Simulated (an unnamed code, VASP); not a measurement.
# TaGe3Ru in VASP and in the unnamed code

```xyz
5
Lattice="4.4197 0.0000 0.0000 0.0000 4.4197 0.0000 0.0000 0.0000 4.4197" Properties=species:S:1:pos:R:3 pbc="T T T"
Ta    0.0000    0.0000    0.0000
Ge    2.2099    0.0000    0.0000
Ge    0.0000    2.2099    0.0000
Ge    0.0000    0.0000    2.2099
Ru    2.2099    2.2099    2.2099
```

Change from the starting cell: species swapped into the Sm3SnN type (Pm-3m, No. 221).

Alike in both runs: task relaxation of cell and atoms; functional PBE; k mesh 4 × 4 × 4; occupations gaussian, width 0.1 eV; no spin polarisation.

|  | VASP | unnamed code |
| --- | --- | --- |
| version | VASP 6.6.1 | unnamed code |
| potentials or method | VASP PAW PBE potentials, release 64 (Ta_pv, Ge_d, Ru_pv), cutoff 600 eV | scalar-relativistic, plane waves, PAW |
| valence electrons in the cell | 67 | 71 |

```tsv
	VASP	unnamed code	unnamed code less VASP
gap on the k mesh at the Fermi level, each at its own relaxed structure (eV)	none	none	-
relaxed volume (Å³/atom)	23.64	23.60	-0.047
relaxed length of the cell vector where the two differ most in proportion (Å)	4.908	4.905	-0.0033
```

A gap of «none» marks a metal or a gap that the smearing closes. VASP's potentials hold 67 valence electrons a cell and the unnamed code's 71, so a difference there can come from the potentials and not from the codes.

Neither program's run includes spin-orbit coupling. Noted on VASP's run: the volume moved by over 15 %.

Time and hardware:

|  | VASP | unnamed code |
| --- | --- | --- |
| wall time | not given | 25 s |
| run on | 1 core | 1 thread |
| processor | Intel Xeon Platinum 8259CL (Skylake/Cascade Lake) | Arm Neoverse V1 |
| launch command | `mpirun -np 1 vasp_std > vasp.out` | `dft run input.yaml --threads 1 --pin off --max-ram 2560MiB --backend cpu --events-out ev --progress --plain --runs-dir out` |

Each time is that of a single run on a shared host, so it is rough. The unnamed code's time covers its whole relaxation, of 7 steps. The unnamed code was a development build.
